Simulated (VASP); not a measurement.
The system is NaTmI4.

```xyz
6
Lattice="0.0000 4.9348 4.9348 4.9348 0.0000 4.9348 4.9348 4.9348 0.0000" Properties=species:S:1:pos:R:3 pbc="T T T"
Na    2.4674    2.4674    2.4674
Tm    0.0000    0.0000    0.0000
I     3.7023    6.1673    3.7023
I     3.7023    3.7023    6.1673
I     6.1673    6.1673    6.1673
I     6.1673    3.7023    3.7023
```

The cell was built from a structure type or drawn by symmetry, and may not be a known phase.

```yaml
Program: VASP 6.6.1
Task: relaxation of cell and atoms
Functional: PBE
Potentials_or_basis: VASP PAW PBE potentials, release 64 (Na_pv, Tm_3, I), 4f in core
Cutoff: 500 eV
k_mesh: 8 × 8 × 8
Occupations: gaussian, width 0.1 eV
Spin: no spin polarisation
```

At the start: pressure 0.7 GPa; volume 40.06 Å³/atom.

Task: How do energy, volume and symmetry change on relaxing?

Result: Over 6 steps the energy falls by 4.1 meV/atom and the volume is 41.84 Å³/atom (+4.5 %); space group F-43m (No. 216, to 0.1 Å) before and after.

Step by step:
```csv
step,energy change (eV),largest force (eV/Å),pressure (GPa),volume (Å³)
1,0.0000,0.0902,0.70,240.35
2,-0.0199,0.0538,0.27,246.51
3,-0.0242,0.0291,-0.03,251.45
4,-0.0242,0.0301,-0.01,251.22
5,-0.0243,0.0156,-0.01,251.13
6,-0.0244,0.0028,0.00,251.04
```

Final structure:
```
Na Tm I
1.0
     0.00000    5.00694    5.00694
     5.00694    0.00000    5.00694
     5.00694    5.00694    0.00000
Na Tm I
1 1 4
Direct
  0.25000 0.25000 0.25000
  0.00000 0.00000 0.00000
  0.62550 0.12350 0.62550
  0.62550 0.62550 0.12350
  0.62550 0.62550 0.62550
  0.12350 0.62550 0.62550
```

Caveat: the run has no spin polarisation.

The PBE cell relaxation behind this (6 atoms in its input) needed 12 min (wall time) on one MPI rank of AMD EPYC 9R45 (Zen 5). The command was `mpirun -np 1 vasp_std > vasp.out`. The host was shared with other jobs.
